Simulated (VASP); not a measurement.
# AlN in VASP: further runs

AlN is run at these levels: PBE+D3(BJ); tasks: single point.

All numbers are computed with VASP 6.6.1; they aren't measurements. Logs are shortened: lines on timing, memory, paths and dates and some standing lists are left out, and cuts for length are marked.

### Step 1. The cell of the first run

The cell holds a slab with vacuum, 2 atoms: a = 2.926 Å, b = 2.926 Å, c = 28.000 Å, α = 90.00°, β = 90.00°, γ = 120.00°.

### Step 2. Single point, PBE+D3(BJ)

The input, INCAR:

```
SYSTEM = AlN
ALGO = Normal
DIPOL = 0.5 0.5 0.500
EDIFF = 1E-6
ENCUT = 520
GGA = PE
GGA_COMPAT = .False.
IDIPOL = 3
ISIF = 2
ISMEAR = 0
IVDW = 12
LASPH = .True.
LCHARG = .False.
LDIPOL = .True.
LREAL = .False.
LWAVE = .False.
NBANDS = 11
NELM = 120
NELMDL = -8
PREC = Accurate
SIGMA = 0.02
```

The input, KPOINTS:

```
k-points
0
Gamma
  9 9 1
  0 0 0
```

The input, POSCAR:

```
AlN
1.0
    2.9260000000      0.0000000000      0.0000000000
   -1.4630000000      2.5339903315      0.0000000000
    0.0000000000      0.0000000000     28.0000000000
Al N
1 1
Direct
    0.3333333333      0.6666666667      0.5178571429
    0.6666666667      0.3333333333      0.4821428571
```

Potentials or basis: VASP PAW PBE potentials, release 64 (Al, N).

On the command line:

```console
cat potpaw_PBE.64/Al/POTCAR potpaw_PBE.64/N/POTCAR > POTCAR
mpirun -np 1 vasp_std > vasp.out
```

OUTCAR:

```text
SYSTEM = AlN
   EDIFF = 1E-6
   ENCUT = 520
   GGA = PE
   ISIF = 2
   ISMEAR = 0
   IVDW = 12
   LASPH = .True.
   LREAL = .False.
   NELM = 120
   NELMDL = -8
   PREC = Accurate
 IVDW          = 12

 ion  position               nearest neighbor table
   1  0.333  0.667  0.518-   2 1.96   2 1.96   2 1.96
   2  0.667  0.333  0.482-   1 1.96   1 1.96   1 1.96

  LATTYP: Found a hexagonal cell.
 ALAT       =     2.9260000000
 C/A-ratio  =     9.5693779904

  Lattice vectors:

 A1 = (   2.9260000000,   0.0000000000,   0.0000000000)
 A2 = (  -1.4630000000,   2.5339903315,   0.0000000000)
 A3 = (   0.0000000000,   0.0000000000,  28.0000000000)

Analysis of symmetry for initial positions (statically):
=====================================================================
 Subroutine PRICEL returns:
 Original cell was already a primitive cell.

 Routine SETGRP: Setting up the symmetry group for a
 hexagonal supercell.

 Subroutine GETGRP returns: Found  6 space group operations
 (whereof  6 operations were pure point group operations)
 out of a pool of 24 trial point group operations.

The static configuration has the point symmetry C_3v.

Analysis of symmetry for dynamics (positions and initial velocities):
=====================================================================
 Subroutine PRICEL returns:
 Original cell was already a primitive cell.

 Routine SETGRP: Setting up the symmetry group for a
 hexagonal supercell.

 Subroutine GETGRP returns: Found  6 space group operations
 (whereof  6 operations were pure point group operations)
 out of a pool of 24 trial point group operations.

The dynamic configuration has the point symmetry C_3v.

 Subroutine INISYM returns: Found  6 space group operations
 (whereof  6 operations are pure point group operations),
 and found     1 'primitive' translations

----------------------------------------------------------------------------------------

                                     Primitive cell

  volume of cell :     207.6048

  direct lattice vectors                    reciprocal lattice vectors
     2.926000000  0.000000000  0.000000000     0.341763500  0.197317249  0.000000000
    -1.463000000  2.533990332  0.000000000     0.000000000  0.394634497  0.000000000
     0.000000000  0.000000000 28.000000000     0.000000000  0.000000000  0.035714286

  length of vectors
     2.926000000  2.926000000 28.000000000     0.394634497  0.394634497  0.035714286

  position of ions in fractional coordinates (direct lattice)
     0.333333333  0.666666667  0.517857143
     0.666666667  0.333333333  0.482142857

  ion indices of the primitive-cell ions
   primitive index   ion index
                 1           1
                 2           2

----------------------------------------------------------------------------------------

 KPOINTS: k-points

Automatic generation of k-mesh.
 Grid dimensions read from file:
 generate k-points for:    9    9    1

 Generating k-lattice:

  Cartesian coordinates                     Fractional coordinates (reciprocal lattice)
     0.037973722  0.021924139  0.000000000     0.111111111 -0.000000000  0.000000000
     0.000000000  0.043848277  0.000000000     0.000000000  0.111111111  0.000000000
     0.000000000  0.000000000  0.035714286     0.000000000  0.000000000  1.000000000

  Length of vectors
     0.043848277  0.043848277  0.035714286

  Shift w.r.t. Gamma in fractional coordinates (k-lattice)
     0.000000000  0.000000000  0.000000000

 Subroutine IBZKPT returns following result:
 ===========================================

 Found     12 irreducible k-points:

 Following reciprocal coordinates:
            Coordinates               Weight
  0.000000  0.000000  0.000000      1.000000
  0.111111  0.000000  0.000000      6.000000
  0.222222  0.000000  0.000000      6.000000
  0.333333 -0.000000  0.000000      6.000000
  0.444444  0.000000  0.000000      6.000000
  0.111111  0.111111  0.000000      6.000000
  0.222222  0.111111  0.000000     12.000000
  0.333333  0.111111  0.000000     12.000000
  0.444444  0.111111  0.000000      6.000000
  0.222222  0.222222  0.000000      6.000000
  0.333333  0.222222  0.000000     12.000000
  0.333333  0.333333  0.000000      2.000000
   k-points           NKPTS =     12   k-points in BZ     NKDIM =     12   number of bands    NBANDS=     11
   number of dos      NEDOS =    301   number of ions     NIONS =      2
   total plane-waves  NPLWV = 120960
   dimension x,y,z NGX =    24 NGY =   24 NGZ =  210
   dimension x,y,z NGXF=    48 NGYF=   48 NGZF=  420
   ions per type =               1   1
   NGX,Y,Z   is equivalent  to a cutoff of  13.64, 13.64, 12.47 a.u.
   NGXF,Y,Z  is equivalent  to a cutoff of  27.27, 27.27, 24.94 a.u.
 SYSTEM =  AlN
   PREC   = accura    normal or accurate (medium, high low for compatibility)
   ISTART =      0    job   : 0-new  1-cont  2-samecut
   ICHARG =      2    charge: 1-file 2-atom 10-const
   ISPIN  =      1    spin polarized calculation?
   LNONCOLLINEAR =      F non collinear calculations
   LSORBIT =      F    spin-orbit coupling
   LASPH  =      T    aspherical Exc in radial PAW
   ENCUT  =  520.0 eV  38.22 Ry    6.18 a.u.   5.44  5.44 52.06*2*pi/ulx,y,z
   NELM   =    120;   NELMIN=  2; NELMDL= -8     # of ELM steps
   EDIFF  = 0.1E-05   stopping-criterion for ELM
   LREAL  =      F    real-space projection
   EDIFFG = 0.1E-04   stopping-criterion for IOM
   NSW    =      0    number of steps for IOM
   IBRION =     -1    ionic relax: 0-MD 1-quasi-New 2-CG
   NFREE  =      0    steps in history (QN), initial steepest desc. (CG)
   ISIF   =      2    stress and relaxation
   ISYM   =      2    0-nonsym 1-usesym 2-fastsym
   POTIM  = 0.5000    time-step for ionic-motion
   TEBEG  =    0.0;   TEEND  =   0.0 temperature during run
   PSTRESS=    0.0 pullay stress
   NELECT =       8.0000    total number of electrons
   NUPDOWN=      -1.0000    fix difference up-down
   EMIN   =  10.00;   EMAX   =-10.00  energy-range for DOS
   EFERMI =   0.00;   METHOD = LEGACY
   ISMEAR =     0;   SIGMA  =   0.02  broadening in eV -4-tet -1-fermi 0-gaus
   EFERMI_NEDOS =   21; number of points for ismear=-14 and -15
   IALGO  =     38    algorithm
   IMIX   =      4    mixing-type and parameters
     AMIX     =   0.40;   BMIX     =  1.00
     AMIX_MAG =   1.60;   BMIX_MAG =  1.00
  volume/ion in A,a.u.               =     103.80       700.49
  Fermi-wavevector in a.u.,A,eV,Ry     =   0.552958  1.044940  4.160157  0.305763
  Thomas-Fermi vector in A             =   1.585624
   LORBIT       =      0    0 simple, 1 ext, 2 COOP (PROOUT), +10 PAW based schemes
   GGA     = PE    functional components
   LHFCALC =     F    Hartree Fock is set to
   AEXX    =    0.0000 exact exchange contribution
   IVDW    =    12    specifies the selected vdW correction
   LEPSILON=     F    determine dielectric tensor
   LRPA    =     F    only Hartree local field effects (RPA)
 non-spin polarized calculation
 Gauss-broadening in eV      SIGMA  =   0.02
  energy-cutoff  :      520.00
  volume of cell :      207.60
 maximum number of plane-waves:      5721
 NGX is ok and might be reduce to    24
   NGX = 11   NGY = 11   NGZ =105

 number of electron       8.0000001 magnetization

 dipolmoment           0.000000      0.000000     -0.158753 electrons x Angstroem

 Free energy of the ion-electron system (eV)
  ---------------------------------------------------
  ext. energy  EPLUGINS =         0.00000000
  ---------------------------------------------------
  free energy    TOTEN  =       -10.94400990 eV

  energy without entropy =      -10.94348643  energy(sigma->0) =      -10.94374817

 E-fermi :  -4.0728     XC(G=0):  -1.8042

 val. band max:       -4.2220934231   @ k =   0.1111   0.0000   0.0000
 cond. band min:      -4.0590848655   @ k =   0.1111   0.1111   0.0000
 fundamental gap:      0.1630085576
 Fermi energy:        -4.0727662725

 k-point     1 :       0.0000    0.0000    0.0000
  band No.  band energies     occupation
      1     -18.5713      2.00000
      2      -9.4617      2.00000
      3      -4.6255      2.00000
      4      -3.7539      0.00000
      5      -3.7539      0.00000
      6      -1.1370      0.00000
      7      -0.3146      0.00000
      8       0.5690      0.00000
      9       1.7572      0.00000
     10       2.8728      0.00000
     11       3.1692      0.00000

 k-point     2 :       0.1111    0.0000    0.0000
  band No.  band energies     occupation
      1     -18.4080      2.00000
      2      -9.2472      2.00000
      3      -4.7102      2.00000
      4      -4.2221      2.00000
      5      -3.8940      0.00000
      6      -0.8472      0.00000
      7      -0.0244      0.00000
      8       0.8637      0.00000
      9       2.0635      0.00000
     10       3.1819      0.00000
     11       3.4484      0.00000

 k-point     3 :       0.2222    0.0000    0.0000
  band No.  band energies     occupation
      1     -17.9547      2.00000
      2      -8.6659      2.00000
      3      -6.0212      2.00000
      4      -4.2245      2.00000
      5      -3.9442      0.00000
      6      -0.0299      0.00000
      7       0.8285      0.00000
      8       1.6919      0.00000
      9       2.8288      0.00000
     10       3.5015      0.00000
     11       4.1172      0.00000

 k-point     4 :       0.3333   -0.0000    0.0000
  band No.  band energies     occupation
      1     -17.3440      2.00000
      2      -8.3425      2.00000
      3      -6.8841      2.00000
      4      -4.5652      2.00000
      5      -3.4167      0.00000
      6       0.7815      0.00000
      7       1.4306      0.00000
      8       2.2608      0.00000
      9       3.0949      0.00000
     10       4.2420      0.00000
     11       5.2773      0.00000

 k-point     5 :       0.4444    0.0000    0.0000
  band No.  band energies     occupation
      1     -16.8602      2.00000
      2      -9.0032      2.00000
      3      -6.2326      2.00000
      4      -4.7711      2.00000
      5      -3.0282      0.00000
      6      -0.9167      0.00000
      7       3.0387      0.00000
      8       4.0999      0.00000
      9       4.5158      0.00000
     10       5.2015      0.00000
     11       5.8751      0.00000

 k-point     6 :       0.1111    0.1111    0.0000
  band No.  band energies     occupation
      1     -18.0990      2.00000
      2      -8.8444      2.00000
      3      -5.5557      2.00000
      4      -4.2439      2.00000
      5      -4.0591      0.33333
      6      -0.2961      0.00000
      7       0.5467      0.00000
      8       1.4261      0.00000
      9       2.6231      0.00000
     10       3.7360      0.00000
     11       3.9223      0.00000

 k-point     7 :       0.2222    0.1111    0.0000
  band No.  band energies     occupation
      1     -17.5610      2.00000
      2      -8.2656      2.00000
      3      -6.6486      2.00000
      4      -4.7977      2.00000
      5      -3.5865      0.00000
      6       0.7516      0.00000
      7       1.6568      0.00000
      8       2.2139      0.00000
      9       2.6899      0.00000
     10       3.7775      0.00000
     11       4.4685      0.00000

 k-point     8 :       0.3333    0.1111    0.0000
  band No.  band energies     occupation
      1     -16.9933      2.00000
      2      -8.5734      2.00000
      3      -6.4918      2.00000
      4      -5.2273      2.00000
      5      -3.0789      0.00000
      6       0.0371      0.00000
      7       2.3555      0.00000
      8       3.3388      0.00000
      9       3.8285      0.00000
     10       4.4191      0.00000
     11       5.4821      0.00000

 k-point     9 :       0.4444    0.1111    0.0000
  band No.  band energies     occupation
      1     -16.7326      2.00000
      2      -8.9659      2.00000
      3      -6.0174      2.00000
      4      -5.3623      2.00000
      5      -2.7935      0.00000
      6      -1.0481      0.00000
      7       3.3798      0.00000
      8       4.5052      0.00000
      9       4.8205      0.00000
     10       5.6071      0.00000
     11       5.6952      0.00000

 k-point    10 :       0.2222    0.2222    0.0000
  band No.  band energies     occupation
      1     -17.0501      2.00000
      2      -8.2260      2.00000
      3      -6.4920      2.00000
      4      -5.8092      2.00000
      5      -3.0897      0.00000
      6       1.1448      0.00000
      7       1.9769      0.00000
      8       2.6608      0.00000
      9       3.1678      0.00000
     10       4.0145      0.00000
     11       5.2122      0.00000

 k-point    11 :       0.3333    0.2222    0.0000
  band No.  band energies     occupation
      1     -16.6663      2.00000
      2      -8.4589      2.00000
      3      -6.5936      2.00000
      4      -5.8128      2.00000
      5      -2.4793      0.00000
      6      -0.4532      0.00000
      7       1.8298      0.00000
      8       4.0719      0.00000
      9       5.0960      0.00000
     10       5.8174      0.00000
     11       6.3540      0.00000

 k-point    12 :       0.3333    0.3333    0.0000
  band No.  band energies     occupation
      1     -16.5325      2.00000
      2      -7.7844      2.00000
      3      -7.7364      2.00000
      4      -5.5755      2.00000
      5      -1.6654      0.00000
      6      -1.0973      0.00000
      7       0.9611      0.00000
      8       5.7729      0.00000
      9       6.1325      0.00000
     10       6.4975      0.00000
     11       7.2875      0.00000

------------------------ aborting loop because EDIFF is reached ----------------------------------------

 vacuum level on the upper side and lower side of the slab       (xc-potential included)        -1.909         1.892

 Edisp (eV)   -0.20679

 E8    (eV) :    -0.0851

  FORCE on cell =-STRESS in cart. coord.  units (eV):
  Direction    XX          YY          ZZ          XY          YZ          ZX
  --------------------------------------------------------------------------------------
  -------------------------------------------------------------------------------------
  Total       0.81806     0.81806    -5.03507     0.00000     0.00000     0.00000
  in kB       6.31333     6.31333   -38.85784     0.00000     0.00000     0.00000
  external pressure =       -8.74 kB  Pullay stress =        0.00 kB

 VOLUME and BASIS-vectors are now :
 -----------------------------------------------------------------------------
  energy-cutoff  :      520.00
  volume of cell :      207.60
      direct lattice vectors                 reciprocal lattice vectors
     2.926000000  0.000000000  0.000000000     0.341763500  0.197317249  0.000000000
    -1.463000000  2.533990332  0.000000000     0.000000000  0.394634497  0.000000000
     0.000000000  0.000000000 28.000000000     0.000000000  0.000000000  0.035714286

 POSITION                                       TOTAL-FORCE (eV/Angst)
 -----------------------------------------------------------------------------------
     -0.00000      1.68933     14.50000         0.000000     -0.000000     -5.033511
      1.46300      0.84466     13.50000        -0.000000      0.000000      5.033511
 -----------------------------------------------------------------------------------
    total drift:                               -0.000000      0.000000      0.000130

  FREE ENERGIE OF THE ION-ELECTRON SYSTEM (eV)
  ---------------------------------------------------
  free  energy   TOTEN  =       -11.1508013221 eV

  energy  without entropy=      -11.1502778516  energy(sigma->0) =      -11.15053959

 vacuum level on the upper side and lower side of the slab        -0.650         3.225
```

Wall time 56 s (1 thread of Intel Xeon 8481C, shared host); peak memory 0.34 GiB.

What came out:

```
Free energy                : -11.1508 eV
Largest force              : 5.034 eV/Å
Band gap on the k mesh     : zero (bands 4 and 5 overlap by 0.31 eV)
Dispersion energy per atom : -0.103 eV
```

Forces on the atoms (eV/Å):
```
Al   0.000  0.000 -5.034
N    0.000  0.000  5.034
```

### Step 3. Single point, PBE+D3(BJ)

This run uses another cell than the first one.

The input, INCAR:

```
  PREC = Accurate
  ENCUT = 520
  EDIFF = 1E-6
  ISMEAR = 0
  SIGMA = 0.02
  LREAL = False
  LASPH = True
  NELM = 120
  ALGO = Normal
  ISIF = 2
  LWAVE = False
  LCHARG = True
  LDIPOL = True
  IDIPOL = 3
  DIPOL = 0.5 0.5 0.500
  GGA = PE
  IVDW = 12
  LELF = True
  LVHAR = True
  LVACPOTAV = True
  NBANDS = 11
  GGA_COMPAT = False
  NELMDL = -8
```

The input, KPOINTS:

```
Automatic mesh
0
Gamma
  9 9 1
```

The input, POSCAR:

```
AlN
1.0
    3.0270000000      0.0000000000      0.0000000000
   -1.5135000000      2.6214588972      0.0000000000
    0.0000000000      0.0000000000     28.0000000000
Al N
1 1
Direct
    0.3333333333      0.6666666667      0.5101964286
    0.6666666667      0.3333333333      0.4898035714
```

Potentials or basis: VASP PAW PBE potentials, release 64 (Al, N).

On the command line:

```console
cat potpaw_PBE.64/Al/POTCAR potpaw_PBE.64/N/POTCAR > POTCAR
mpirun -np 1 vasp_std > vasp.out
```

It took 52 s on 1 thread of Intel Xeon (Emerald Rapids), shared host; peak memory 0.34 GiB.

Results (log left out):

* Free energy: -13.0980 eV
* Largest force: 3.145 eV/Å
* Band gap on the k mesh: 1.38 eV
* Dispersion energy per atom: -0.098 eV

Forces in eV/Å, atoms in the order of the input:
```
Al   0.000  0.000 -3.145
N    0.000  0.000  3.145
```

Levels at points of the mesh, in eV from the valence-band top:
| k point | band 1 | band 2 | band 3 | band 4 | band 5 | band 6 | band 7 | band 8 |
| --- | --- | --- | --- | --- | --- | --- | --- | --- |
| (0.00, 0.00, 0.00) | -13.80 | -3.21 | 0.00 | 0.00 | 1.38 | 3.78 | 4.30 | 5.25 |

[end of part 1 of 2]

The gap in the log of VASP goes by the Fermi energy; the results here count the filled bands.